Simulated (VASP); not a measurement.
# Cr (Fm-3m) in VASP: further runs

Cr is run at these levels: r2SCAN; tasks: single point.

All numbers are computed with VASP 6.6.1; they aren't measurements. Logs are shortened: lines on timing, memory, paths and dates and some standing lists are left out, and cuts for length are marked.

### Step 1. The cell of the first run

It takes space group Fm-3m (No. 225, cubic). Conventional cell: a = 3.646 Å, b = 3.646 Å, c = 3.646 Å, α = 90.00°, β = 90.00°, γ = 90.00°. Cr (site symmetry m-3m) has 12 Cr at 2.58 Å within 3.4 Å.

### Step 2. Single point, r2SCAN (volume scaled by 1.04)

POSCAR reads:

```
Cr
1.0
    0.0000000000      1.8228665111      1.8228665111
    1.8228665111      0.0000000000      1.8228665111
    1.8228665111      1.8228665111      0.0000000000
Cr
1
Direct
    0.0000000000      0.0000000000      0.0000000000
```

INCAR.step1 reads:

```
ALGO = Normal ; EDIFF = 1E-4
ENCUT = 520 ; GGA = PE
ISMEAR = -1 ; LASPH = T
LCHARG = F ; LREAL = F
LWAVE = T ; NBANDS = 12
NELM = 80 ; PREC = Accurate
SIGMA = 0.1
```

INCAR.step2 reads:

```
ALGO = Normal ; EDIFF = 1E-6
ENCUT = 520 ; ISIF = 2
ISMEAR = -1 ; ISTART = 1
LASPH = T ; LCHARG = T
LELF = T ; LMIXTAU = T
LREAL = F ; LVHAR = T
LWAVE = F ; METAGGA = R2SCAN
NBANDS = 12 ; NELM = 80
PREC = Accurate ; SIGMA = 0.1
```

KPOINTS reads:

```
k-points
0
Gamma
  17 17 17
```

Potentials or basis: VASP PAW PBE potentials, release 64 (Cr_pv).

The run is started by

```console
cat potpaw_PBE.64/Cr_pv/POTCAR > POTCAR
cp INCAR.step1 INCAR
mpirun -np 1 vasp_std > vasp.out
cp INCAR.step2 INCAR
mpirun -np 1 vasp_std > vasp.out
```

OUTCAR:

```text
EDIFF = 1E-6
   ENCUT = 520
   ISIF = 2
   ISMEAR = -1
   ISTART = 1
   LASPH = T
   LREAL = F
   METAGGA = R2SCAN
   NELM = 80
   PREC = Accurate

 ion  position               nearest neighbor table
   1  0.000  0.000  0.000-

  LATTYP: Found a face centered cubic cell.
 ALAT       =     3.6457330222

  Lattice vectors:

 A1 = (   0.0000000000,   1.8228665111,   1.8228665111)
 A2 = (   1.8228665111,   0.0000000000,   1.8228665111)
 A3 = (   1.8228665111,   1.8228665111,   0.0000000000)

Analysis of symmetry for initial positions (statically):
=====================================================================
 Subroutine PRICEL returns:
 Original cell was already a primitive cell.

 Routine SETGRP: Setting up the symmetry group for a
 face centered cubic supercell.

 Subroutine GETGRP returns: Found 48 space group operations
 (whereof 48 operations were pure point group operations)
 out of a pool of 48 trial point group operations.

The static configuration has the point symmetry O_h .

Analysis of symmetry for dynamics (positions and initial velocities):
=====================================================================
 Subroutine PRICEL returns:
 Original cell was already a primitive cell.

 Routine SETGRP: Setting up the symmetry group for a
 face centered cubic supercell.

 Subroutine GETGRP returns: Found 48 space group operations
 (whereof 48 operations were pure point group operations)
 out of a pool of 48 trial point group operations.

The dynamic configuration has the point symmetry O_h .

 Subroutine INISYM returns: Found 48 space group operations
 (whereof 48 operations are pure point group operations),
 and found     1 'primitive' translations

----------------------------------------------------------------------------------------

                                     Primitive cell

  volume of cell :      12.1142

  direct lattice vectors                    reciprocal lattice vectors
     0.000000000  1.822866511  1.822866511    -0.274293261  0.274293261  0.274293261
     1.822866511  0.000000000  1.822866511     0.274293261 -0.274293261  0.274293261
     1.822866511  1.822866511  0.000000000     0.274293261  0.274293261 -0.274293261

  length of vectors
     2.577922542  2.577922542  2.577922542     0.475089865  0.475089865  0.475089865

  position of ions in fractional coordinates (direct lattice)
     0.000000000  0.000000000  0.000000000

  ion indices of the primitive-cell ions
   primitive index   ion index
                 1           1

----------------------------------------------------------------------------------------

 KPOINTS: k-points

Automatic generation of k-mesh.
 Grid dimensions read from file:
 generate k-points for:   17   17   17

 Generating k-lattice:

  Cartesian coordinates                     Fractional coordinates (reciprocal lattice)
    -0.016134898  0.016134898  0.016134898     0.058823529  0.000000000  0.000000000
     0.016134898 -0.016134898  0.016134898     0.000000000  0.058823529  0.000000000
     0.016134898  0.016134898 -0.016134898     0.000000000  0.000000000  0.058823529

  Length of vectors
     0.027946463  0.027946463  0.027946463

  Shift w.r.t. Gamma in fractional coordinates (k-lattice)
     0.000000000  0.000000000  0.000000000

 Subroutine IBZKPT returns following result:
 ===========================================

 Found    165 irreducible k-points:

 Following reciprocal coordinates:
            Coordinates               Weight
  0.000000  0.000000  0.000000      1.000000
  0.058824  0.000000  0.000000      8.000000
  0.117647  0.000000  0.000000      8.000000
  0.176471  0.000000  0.000000      8.000000
  0.235294  0.000000  0.000000      8.000000
  0.294118  0.000000  0.000000      8.000000
[... 16 lines left out ...]
 -0.176471  0.058824  0.000000     24.000000
 -0.117647  0.058824  0.000000     24.000000
 [... further k-points ...]
   k-points           NKPTS =    165   k-points in BZ     NKDIM =    165   number of bands    NBANDS=     12
   number of dos      NEDOS =    301   number of ions     NIONS =      1
   total plane-waves  NPLWV =   8000
   dimension x,y,z NGX =    20 NGY =   20 NGZ =   20
   dimension x,y,z NGXF=    40 NGYF=   40 NGZF=   40
   ions per type =               1
   NGX,Y,Z   is equivalent  to a cutoff of  12.90, 12.90, 12.90 a.u.
   NGXF,Y,Z  is equivalent  to a cutoff of  25.80, 25.80, 25.80 a.u.
 SYSTEM =  unknown system
   PREC   = accura    normal or accurate (medium, high low for compatibility)
   ISTART =      1    job   : 0-new  1-cont  2-samecut
   ICHARG =      0    charge: 1-file 2-atom 10-const
   ISPIN  =      1    spin polarized calculation?
   LNONCOLLINEAR =      F non collinear calculations
   LSORBIT =      F    spin-orbit coupling
   LASPH  =      T    aspherical Exc in radial PAW
   ENCUT  =  520.0 eV  38.22 Ry    6.18 a.u.   4.79  4.79  4.79*2*pi/ulx,y,z
   NELM   =     80;   NELMIN=  2; NELMDL=  0     # of ELM steps
   EDIFF  = 0.1E-05   stopping-criterion for ELM
   LREAL  =      F    real-space projection
   EDIFFG = 0.1E-04   stopping-criterion for IOM
   NSW    =      0    number of steps for IOM
   IBRION =     -1    ionic relax: 0-MD 1-quasi-New 2-CG
   NFREE  =      0    steps in history (QN), initial steepest desc. (CG)
   ISIF   =      2    stress and relaxation
   ISYM   =      2    0-nonsym 1-usesym 2-fastsym
   POTIM  = 0.5000    time-step for ionic-motion
   TEBEG  =    0.0;   TEEND  =   0.0 temperature during run
   PSTRESS=    0.0 pullay stress
   NELECT =      12.0000    total number of electrons
   NUPDOWN=      -1.0000    fix difference up-down
   EMIN   =  10.00;   EMAX   =-10.00  energy-range for DOS
   EFERMI =   0.00;   METHOD = LEGACY
   ISMEAR =    -1;   SIGMA  =   0.10  broadening in eV -4-tet -1-fermi 0-gaus
   EFERMI_NEDOS =   21; number of points for ismear=-14 and -15
   IALGO  =     38    algorithm
   IMIX   =      4    mixing-type and parameters
     AMIX     =   0.40;   BMIX     =  1.00
     AMIX_MAG =   1.60;   BMIX_MAG =  1.00
  volume/ion in A,a.u.               =      12.11        81.75
  Fermi-wavevector in a.u.,A,eV,Ry     =   1.631938  3.083916 36.235340  2.663222
  Thomas-Fermi vector in A             =   2.723992
   LORBIT       =      0    0 simple, 1 ext, 2 COOP (PROOUT), +10 PAW based schemes
   METAGGA = R2SCAN    functional components
   LHFCALC =     F    Hartree Fock is set to
   AEXX    =    0.0000 exact exchange contribution
   IVDW    =     0    specifies the selected vdW correction
   LEPSILON=     F    determine dielectric tensor
   LRPA    =     F    only Hartree local field effects (RPA)
 non-spin polarized calculation
  energy-cutoff  :      520.00
  volume of cell :       12.11
 maximum number of plane-waves:       334
   NGX =  9   NGY =  9   NGZ =  9

 number of electron      12.0000004 magnetization

 Free energy of the ion-electron system (eV)
  ---------------------------------------------------
  ext. energy  EPLUGINS =         0.00000000
  ---------------------------------------------------
  free energy    TOTEN  =       -14.36596386 eV

  energy without entropy =      -14.30993661  energy(sigma->0) =      -14.33795023

 E-fermi :  10.0433     XC(G=0): -14.6556

 val. band max:       10.0289322000   @ k =   0.4118   0.1176   0.0000
 cond. band min:      10.0448322848   @ k =   0.1765   0.1176   0.0000
 fundamental gap:      0.0159000848
 Fermi energy:        10.0432803084

 k-point     1 :       0.0000    0.0000    0.0000
  band No.  band energies     occupation
      1     -34.0146      2.00000
      2     -34.0145      2.00000
      3     -34.0145      2.00000
      4       2.0198      2.00000
      5       9.5687      1.98278
      6       9.5687      1.98278
      7       9.5687      1.98278
      8      11.5277      0.00000
      9      11.5277      0.00000
     10      13.4612      0.00000
     11      30.2811      0.00000
     12      36.3152      0.00000

 k-point     2 :       0.0588    0.0000    0.0000
  band No.  band energies     occupation
      1     -34.0435      2.00000
      2     -34.0182      2.00000
      3     -34.0182      2.00000
      4       2.1643      2.00000
      5       9.4984      1.99143
      6       9.6159      1.97254
      7       9.6159      1.97253
      8      11.5008      0.00000
      9      11.5008      0.00000
     10      13.4608      0.00000
     11      30.3214      0.00000
     12      35.0040      0.00000

 k-point     3 :       0.1176    0.0000    0.0000
  band No.  band energies     occupation
      1     -34.1259      2.00000
      2     -34.0285      2.00000
      3     -34.0285      2.00000
      4       2.5858      2.00000
      5       9.3106      1.99869
      6       9.7380      1.90984
      7       9.7380      1.90981
      8      11.4424      0.00000
      9      11.4424      0.00000
     10      13.4596      0.00000
     11      30.2009      0.00000
     12      32.9171      0.00000
[... 286 lines left out ...]
 k-point    23 :      -0.1765    0.0588    0.0000
  band No.  band energies     occupation
      1     -34.3040      2.00000
      2     -34.0770      2.00000
      3     -34.0422      2.00000
      4       3.6208      2.00000
      5       8.9213      1.99997
      6       9.9117      1.57707
      7       9.9695      1.35302
      8      11.1982      0.00002
      9      11.6762      0.00000
     10      13.4567      0.00000
     11      28.3981      0.00000
     12      31.1681      0.00000

 k-point    24 :      -0.1176    0.0588    0.0000
  band No.  band energies     occupation
      1     -34.1757      2.00000
      2     -34.0551      2.00000
      3     -34.0277      2.00000
      4       2.9029      2.00000
      5       9.1589      1.99971
      6       9.8284      1.79117
      7       9.8356      1.77733
      8      11.2536      0.00001
      9      11.5702      0.00000
     10      13.4589      0.00000
     11      30.0230      0.00000
     12      32.0109      0.00000

 [... further k-points ...]
[... 5 lines left out ...]
  --------------------------------------------------------------------------------------
  -------------------------------------------------------------------------------------
  Total       -0.6561261     -0.6561261     -0.6561261      0.0000000      0.0000000      0.0000000
  in kB      -86.7767313    -86.7767313    -86.7767313      0.0000000      0.0000000      0.0000000
  external PRESSURE =     -86.7767313 kB  Pullay stress =       0.0000000 kB

 VOLUME and BASIS-vectors are now :
 -----------------------------------------------------------------------------
  energy-cutoff  :      520.00
  volume of cell :       12.11
      direct lattice vectors                 reciprocal lattice vectors
     0.000000000  1.822866511  1.822866511    -0.274293261  0.274293261  0.274293261
     1.822866511  0.000000000  1.822866511     0.274293261 -0.274293261  0.274293261
     1.822866511  1.822866511  0.000000000     0.274293261  0.274293261 -0.274293261

 POSITION                                       TOTAL-FORCE (eV/Angst)
 -----------------------------------------------------------------------------------
      0.00000      0.00000      0.00000         0.000000      0.000000      0.000000
 -----------------------------------------------------------------------------------
    total drift:                                0.000000     -0.000000     -0.000000

  FREE ENERGIE OF THE ION-ELECTRON SYSTEM (eV)
  ---------------------------------------------------
  free  energy   TOTEN  =       -14.3659638589 eV

  energy  without entropy=      -14.3099366058  energy(sigma->0) =      -14.33795023
```

Wall time 2.6 min (1 thread of Intel Xeon 8259CL, shared host); peak memory 0.14 GiB.

Results:

- Free energy: -14.3660 eV
- Pressure: -8.7 GPa
- Band gap on the k mesh: zero (band 6 reaches 12.68 eV, above the bottom of band 7 at 9.57 eV)

Caveat: the PAW data sets were made with another functional, which shifts forces and pressure a little; the run has no spin polarisation. Spin polarisation is off, so any magnetic state and its effect on volume and gap are missing.

### Step 3. Single point, r2SCAN (volume scaled by 1.08)

POSCAR reads:

```
Cr
1.0
    0.0000000000      1.8459432206      1.8459432206
    1.8459432206      0.0000000000      1.8459432206
    1.8459432206      1.8459432206      0.0000000000
Cr
1
Direct
    0.0000000000      0.0000000000      0.0000000000
```

INCAR.step1 reads:

```
PREC = Accurate
ENCUT = 520
ISMEAR = -1
SIGMA = 0.1
LREAL = False
LASPH = True
NELM = 60
NBANDS = 12
GGA = PE
ALGO = Normal
EDIFF = 1E-4
LWAVE = True
LCHARG = False
```

INCAR.step2 reads:

```
PREC = Accurate
ENCUT = 520
EDIFF = 1E-7
ISMEAR = -1
SIGMA = 0.1
LREAL = False
LASPH = True
NELM = 60
ALGO = Normal
ISIF = 2
LWAVE = False
LCHARG = False
METAGGA = R2SCAN
LMIXTAU = True
NBANDS = 12
ISTART = 1
```

KPOINTS reads:

```
Automatic mesh
0
Gamma
  17 17 17
```

Potentials or basis: VASP PAW PBE potentials, release 64 (Cr_pv).

The run is started by

```console
cat potpaw_PBE.64/Cr_pv/POTCAR > POTCAR
cp INCAR.step1 INCAR
mpirun -np 1 vasp_std > vasp.out
cp INCAR.step2 INCAR
mpirun -np 1 vasp_std > vasp.out
```

OUTCAR:

```text
PREC = Accurate
   ENCUT = 520
   EDIFF = 1E-7
   ISMEAR = -1
   LREAL = False
   LASPH = True
   NELM = 60
   ISIF = 2
   METAGGA = R2SCAN
   ISTART = 1

 ion  position               nearest neighbor table
   1  0.000  0.000  0.000-

  LATTYP: Found a face centered cubic cell.
 ALAT       =     3.6918864412

  Lattice vectors:

 A1 = (   0.0000000000,   1.8459432206,   1.8459432206)
 A2 = (   1.8459432206,   0.0000000000,   1.8459432206)
 A3 = (   1.8459432206,   1.8459432206,   0.0000000000)
[... 528 lines left out ...]
      3     -34.5931      2.00000
      4       2.5096      2.00000
      5       8.7078      1.99954
      6       9.3425      1.76859
      7       9.3489      1.75515
      8      10.7041      0.00002
      9      11.0019      0.00000
     10      12.8831      0.00000
     11      29.1362      0.00000
     12      31.1052      0.00000

 [... further k-points ...]
[... 5 lines left out ...]
  --------------------------------------------------------------------------------------
  -------------------------------------------------------------------------------------
  Total       -1.2812077     -1.2812077     -1.2812077     -0.0000000      0.0000000      0.0000000
  in kB     -163.1718037   -163.1718037   -163.1718037     -0.0000000      0.0000000      0.0000000
  external PRESSURE =    -163.1718037 kB  Pullay stress =       0.0000000 kB

 VOLUME and BASIS-vectors are now :
 -----------------------------------------------------------------------------
  energy-cutoff  :      520.00
  volume of cell :       12.58
      direct lattice vectors                 reciprocal lattice vectors
     0.000000000  1.845943221  1.845943221    -0.270864236  0.270864236  0.270864236
     1.845943221  0.000000000  1.845943221     0.270864236 -0.270864236  0.270864236
     1.845943221  1.845943221  0.000000000     0.270864236  0.270864236 -0.270864236

 POSITION                                       TOTAL-FORCE (eV/Angst)
 -----------------------------------------------------------------------------------
      0.00000      0.00000      0.00000         0.000000      0.000000      0.000000
 -----------------------------------------------------------------------------------
    total drift:                                0.000000     -0.000000      0.000000

  FREE ENERGIE OF THE ION-ELECTRON SYSTEM (eV)
  ---------------------------------------------------
  free  energy   TOTEN  =       -14.3292985759 eV

  energy  without entropy=      -14.2708797091  energy(sigma->0) =      -14.30008914
```

OSZICAR.step1:

```text
N       E                     dE             d eps       ncg     rms          rms(c)
DAV:   1     0.809812382080E+02    0.80981E+02   -0.70445E+03  3992   0.116E+03
DAV:   2    -0.959303440416E+01   -0.90574E+02   -0.87585E+02  4020   0.296E+02
DAV:   3    -0.108157825140E+02   -0.12227E+01   -0.12137E+01  4556   0.412E+01
DAV:   4    -0.108227215653E+02   -0.69391E-02   -0.69388E-02  4276   0.310E+00
DAV:   5    -0.108228113094E+02   -0.89744E-04   -0.89744E-04  4460   0.325E-01    0.116E+01
DAV:   6    -0.916285214130E+01    0.16600E+01   -0.46107E+00  4168   0.369E+01    0.208E+00
DAV:   7    -0.913573467511E+01    0.27117E-01   -0.13307E-01  4092   0.552E+00    0.971E-01
DAV:   8    -0.912590046919E+01    0.98342E-02   -0.47502E-03  4368   0.100E+00    0.214E-01
DAV:   9    -0.912538512501E+01    0.51534E-03   -0.13535E-03  4060   0.614E-01    0.414E-02
DAV:  10    -0.912538785969E+01   -0.27347E-05   -0.23001E-05  2048   0.595E-02
   1 F= -.91253879E+01 E0= -.90940125E+01  d E =-.627507E-01
```

Wall time 3 min (1 thread of Intel Xeon 8259CL, shared host); peak memory 0.15 GiB.

What came out:

* Free energy: -14.3293 eV
* Pressure: -16.3 GPa
* Band gap on the k mesh: zero (band 6 reaches 12.05 eV, above the bottom of band 7 at 9.10 eV)

Caveat: the PAW data sets were made with another functional, which shifts forces and pressure a little; the run has no spin polarisation. Spin polarisation is off, so any magnetic state and its effect on volume and gap are missing.

### Step 4. Single point, r2SCAN (volume scaled by 1.12)

POSCAR reads:

```
Cr
1.0
    0.0000000000      1.8684569421      1.8684569421
    1.8684569421      0.0000000000      1.8684569421
    1.8684569421      1.8684569421      0.0000000000
Cr
1
Direct
    0.0000000000      0.0000000000      0.0000000000
```

INCAR.step1 reads:

```
  ALGO = Normal
  EDIFF = 1E-4
  ENCUT = 520
  GGA = PE
  ISMEAR = -1
  LASPH = True
  LCHARG = False
  LREAL = False
  LWAVE = True
  NBANDS = 12
  NELM = 80
  PREC = Accurate
  SIGMA = 0.1
```

INCAR.step2 reads:

```
  ALGO = Normal
  EDIFF = 1E-6
  ENCUT = 520
  ISIF = 2
  ISMEAR = -1
  ISTART = 1
  LASPH = True
  LCHARG = False
  LMIXTAU = True
  LREAL = False
  LWAVE = False
  METAGGA = R2SCAN
  NBANDS = 12
  NELM = 80
  PREC = Accurate
  SIGMA = 0.1
```

KPOINTS reads:

```
k-points
0
Gamma
  17 17 17
```

The run is started by

```console
cat potpaw_PBE.64/Cr_pv/POTCAR > POTCAR
cp INCAR.step1 INCAR
mpirun -np 1 vasp_std > vasp.out
cp INCAR.step2 INCAR
mpirun -np 1 vasp_std > vasp.out
```

Run time: 2.7 min. Hardware: 1 thread of Intel Xeon 8259CL, shared host; peak memory 0.15 GiB.

Results (log left out):

- Free energy: -14.2726 eV
- Pressure: -22.5 GPa
- Band gap on the k mesh: zero (band 6 reaches 11.47 eV, above the bottom of band 7 at 8.65 eV)

Levels at points of the mesh, in eV from the Fermi level:
| k point | band 2 | band 3 | band 4 | band 5 | band 6 | band 7 | band 8 | band 9 | band 10 | band 11 |
| --- | --- | --- | --- | --- | --- | --- | --- | --- | --- | --- |
| (0.00, 0.00, 0.00) | -44.19 | -44.19 | -7.76 | -0.43 | -0.43 | -0.43 | 1.35 | 1.35 | 3.28 | 19.76 |

Caveat: the PAW data sets were made with another functional, which shifts forces and pressure a little; the run has no spin polarisation.

### Step 5. The runs side by side

```tsv
cell	gap on the mesh (eV)	pressure (GPa)
a = 2.578 Å, angles 60.0°, 1 atom	none	-8.7
a = 2.611 Å, angles 60.0°, 1 atom	none	-16.3
a = 2.642 Å, angles 60.0°, 1 atom	none	-22.5
```

Alike in all rows: task single point; level r2SCAN; potentials or basis VASP PAW PBE potentials, release 64 (Cr_pv); no spin polarisation; k mesh 17 × 17 × 17; cutoff (eV) 520; smearing fermi-dirac 0.1 eV.

Caveats: the PAW data sets were made with another functional, which shifts forces and pressure a little; the run has no spin polarisation.

Absolute energies hang on the potentials; compare differences alone.
